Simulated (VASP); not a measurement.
# Zn (Fm-3m) in VASP: relaxation of cell and atoms with PBE

Aim: the relaxation of cell and atoms of Zn with PBE.

Everything below comes from runs of VASP 6.6.1. Logs are shortened: lines on timing, memory, paths and dates and some standing lists are left out, and cuts for length are marked.

### Step 1. The cell of the first run

The structure is cubic, space group Fm-3m (No. 225). The conventional cell has a = 3.928 Å, b = 3.928 Å, c = 3.928 Å, α = 90.00°, β = 90.00°, γ = 90.00°. Within 3.7 Å of Zn (site symmetry m-3m) lie 12 Zn at 2.78 Å.

This isn't the form of Zn at room conditions, which is hcp.

### Step 2. Relaxation of cell and atoms, PBE

INCAR reads:

```
PREC = Accurate ; ENCUT = 500
EDIFF = 1E-7 ; ISMEAR = -1
SIGMA = 0.1 ; LREAL = F
LASPH = T ; NELM = 120
ALGO = Normal ; ISIF = 3
LWAVE = F ; LCHARG = F
GGA = PE ; IBRION = 2
NSW = 60 ; EDIFFG = -0.005
GGA_COMPAT = F ; NELMIN = 4
```

KPOINTS reads:

```
regular mesh
0
Gamma
  17 17 17
```

POSCAR reads:

```
Zn
1.0
    0.0000000000      1.9641097993      1.9641097993
    1.9641097993      0.0000000000      1.9641097993
    1.9641097993      1.9641097993      0.0000000000
Zn
1
Direct
    0.0000000000      0.0000000000      0.0000000000
```

Potentials or basis: VASP PAW PBE potentials, release 64 (Zn).

Command:

```
$ cat potpaw_PBE.64/Zn/POTCAR > POTCAR
$ mpirun -np 1 vasp_std > vasp.out
```

OUTCAR:

```text
PREC = Accurate
   ENCUT = 500
   EDIFF = 1E-7
   ISMEAR = -1
   LREAL = F
   LASPH = T
   NELM = 120
   ISIF = 3
   GGA = PE
   IBRION = 2
   NSW = 60
   EDIFFG = -0.005
   NELMIN = 4

 ion  position               nearest neighbor table
   1  0.000  0.000  0.000-

  LATTYP: Found a face centered cubic cell.
 ALAT       =     3.9282195986

  Lattice vectors:

 A1 = (   0.0000000000,   1.9641097993,   1.9641097993)
 A2 = (   1.9641097993,   0.0000000000,   1.9641097993)
 A3 = (   1.9641097993,   1.9641097993,   0.0000000000)

Analysis of symmetry for initial positions (statically):
=====================================================================
 Subroutine PRICEL returns:
 Original cell was already a primitive cell.

 Routine SETGRP: Setting up the symmetry group for a
 face centered cubic supercell.

 Subroutine GETGRP returns: Found 48 space group operations
 (whereof 48 operations were pure point group operations)
 out of a pool of 48 trial point group operations.

The static configuration has the point symmetry O_h .

Analysis of symmetry for dynamics (positions and initial velocities):
=====================================================================
 Subroutine PRICEL returns:
 Original cell was already a primitive cell.

 Routine SETGRP: Setting up the symmetry group for a
 face centered cubic supercell.

 Subroutine GETGRP returns: Found 48 space group operations
 (whereof 48 operations were pure point group operations)
 out of a pool of 48 trial point group operations.

The dynamic configuration has the point symmetry O_h .

 Subroutine INISYM returns: Found 48 space group operations
 (whereof 48 operations are pure point group operations),
 and found     1 'primitive' translations

----------------------------------------------------------------------------------------

                                     Primitive cell

  volume of cell :      15.1540

  direct lattice vectors                    reciprocal lattice vectors
     0.000000000  1.964109799  1.964109799    -0.254568253  0.254568253  0.254568253
     1.964109799  0.000000000  1.964109799     0.254568253 -0.254568253  0.254568253
     1.964109799  1.964109799  0.000000000     0.254568253  0.254568253 -0.254568253

  length of vectors
     2.777670716  2.777670716  2.777670716     0.440925148  0.440925148  0.440925148
[... 135 lines left out ...]
  Total        0.0401293      0.0401293      0.0401293      0.0000000     -0.0000000      0.0000000
  in kB        4.2427246      4.2427246      4.2427246      0.0000000     -0.0000000      0.0000000
  external PRESSURE =       4.2427246 kB  Pullay stress =       0.0000000 kB

 VOLUME and BASIS-vectors are now :
 -----------------------------------------------------------------------------
  energy-cutoff  :      500.00
  volume of cell :       15.15
      direct lattice vectors                 reciprocal lattice vectors
     0.000000000  1.964109799  1.964109799    -0.254568253  0.254568253  0.254568253
     1.964109799  0.000000000  1.964109799     0.254568253 -0.254568253  0.254568253
     1.964109799  1.964109799  0.000000000     0.254568253  0.254568253 -0.254568253

 POSITION                                       TOTAL-FORCE (eV/Angst)
 -----------------------------------------------------------------------------------
      0.00000      0.00000      0.00000        -0.000000      0.000000     -0.000000
 -----------------------------------------------------------------------------------
    total drift:                                0.000000      0.000000      0.000000

  FREE ENERGIE OF THE ION-ELECTRON SYSTEM (eV)
  ---------------------------------------------------
  free  energy   TOTEN  =        -1.0917068395 eV

  energy  without entropy=       -1.0817936265  energy(sigma->0) =       -1.08675023

--------------------------------------- Ionic step        2  -------------------------------------------

 number of electron      11.9999992 magnetization

 Free energy of the ion-electron system (eV)
  ---------------------------------------------------
  ext. energy  EPLUGINS =         0.00000000
  ---------------------------------------------------
  free energy    TOTEN  =        -1.09181931 eV

  energy without entropy =       -1.08190846  energy(sigma->0) =       -1.08686389

 E-fermi :   3.0385     XC(G=0): -11.5516

 val. band max:        3.0290298046   @ k =  -0.3529   0.2941   0.1176
 cond. band min:       3.1004322329   @ k =  -0.4118   0.3529   0.0000
 fundamental gap:      0.0714024283
 Fermi energy:         3.0384830208

 k-point     1 :       0.0000    0.0000    0.0000
  band No.  band energies     occupation
      1      -7.2662      2.00000
      2      -4.5564      2.00000
      3      -4.5564      2.00000
      4      -4.5564      2.00000
      5      -4.1803      2.00000
      6      -4.1803      2.00000
      7      21.2535      0.00000
      8      21.2535      0.00000
      9      21.2535      0.00000
     10      21.9062      0.00000
[... 287 lines left out ...]
 k-point    24 :      -0.1176    0.0588    0.0000
  band No.  band energies     occupation
      1      -6.6211      2.00000
      2      -4.6085      2.00000
      3      -4.4934      2.00000
      4      -4.4820      2.00000
      5      -4.2228      2.00000
      6      -4.1552      2.00000
      7      15.6310      0.00000
      8      17.7590      0.00000
      9      21.4021      0.00000
     10      22.1557      0.00000

 [... further k-points ...]
[... 5 lines left out ...]
  --------------------------------------------------------------------------------------
  -------------------------------------------------------------------------------------
  Total        0.0013452      0.0013452      0.0013452      0.0000000     -0.0000000      0.0000000
  in kB        0.1413974      0.1413974      0.1413974      0.0000000     -0.0000000      0.0000000
  external PRESSURE =       0.1413974 kB  Pullay stress =       0.0000000 kB

 VOLUME and BASIS-vectors are now :
 -----------------------------------------------------------------------------
  energy-cutoff  :      500.00
  volume of cell :       15.24
      direct lattice vectors                 reciprocal lattice vectors
     0.000000000  1.967912205  1.967912205    -0.254076375  0.254076375  0.254076375
     1.967912205 -0.000000000  1.967912205     0.254076375 -0.254076375  0.254076375
     1.967912205  1.967912205  0.000000000     0.254076375  0.254076375 -0.254076375

 POSITION                                       TOTAL-FORCE (eV/Angst)
 -----------------------------------------------------------------------------------
      3.93582      1.96791      1.96791         0.000000      0.000000      0.000000
 -----------------------------------------------------------------------------------
    total drift:                               -0.000000     -0.000000     -0.000000

  FREE ENERGIE OF THE ION-ELECTRON SYSTEM (eV)
  ---------------------------------------------------
  free  energy   TOTEN  =        -1.0918193131 eV

  energy  without entropy=       -1.0819084644  energy(sigma->0) =       -1.08686389

 reached required accuracy - stopping structural energy minimisation
```

OSZICAR:

```text
N       E                     dE             d eps       ncg     rms          rms(c)
DAV:   1     0.337100328091E+02    0.33710E+02   -0.67441E+03  3356   0.184E+03
DAV:   2    -0.615469958831E+00   -0.34326E+02   -0.33265E+02  3346   0.200E+02
DAV:   3    -0.118960260119E+01   -0.57413E+00   -0.57355E+00  3850   0.291E+01
[... 13 lines left out ...]
DAV:   3    -0.109202525334E+01    0.48909E-03   -0.26598E-04  3612   0.303E-01    0.970E-02
DAV:   4    -0.109181792152E+01    0.20733E-03   -0.68777E-05  4512   0.133E-01    0.296E-03
DAV:   5    -0.109181889311E+01   -0.97160E-06   -0.20283E-06  3380   0.139E-02    0.129E-03
DAV:   6    -0.109181933770E+01   -0.44458E-06   -0.37257E-08  1854   0.310E-03    0.262E-04
DAV:   7    -0.109181931313E+01    0.24564E-07   -0.13622E-08  1664   0.145E-03
   2 F= -.10918193E+01 E0= -.10868639E+01  d E =-.112474E-03
```

Wall time 24 s (1 thread of Intel Xeon 8481C, shared host); peak memory 0.14 GiB.

Results:

```yaml
Free_energy: -1.0918 eV
Relaxed_volume: 15.24 Å³/atom
Relaxed_cell: a = 2.783 Å, b = 2.783 Å, c = 2.783 Å, α = 60.00°, β = 60.00°, γ = 60.00°
Space_group_after_relaxing_to_0.1_Å: Fm-3m (No. 225)
Energy_gained_by_relaxing: 0.1 meV/atom
Ionic_steps: 2
Pressure_after_relaxing: 0.0 GPa
Band_gap_on_the_k_mesh: zero (bands 6 and 7 overlap by 2.61 eV)
```

The path:
```tsv
step	energy change (eV)	largest force (eV/Å)	pressure (GPa)	volume (Å³)
1	0.0000	0.0000	0.42	15.15
2	-0.0001	0.0000	0.01	15.24
```

Final structure:
```
Zn
1.0
     0.00000    1.96791    1.96791
     1.96791    0.00000    1.96791
     1.96791    1.96791    0.00000
Zn
1
Direct
  0.00000 0.00000 0.00000
```

The gap in the log of VASP goes by the Fermi energy; the results here count the filled bands.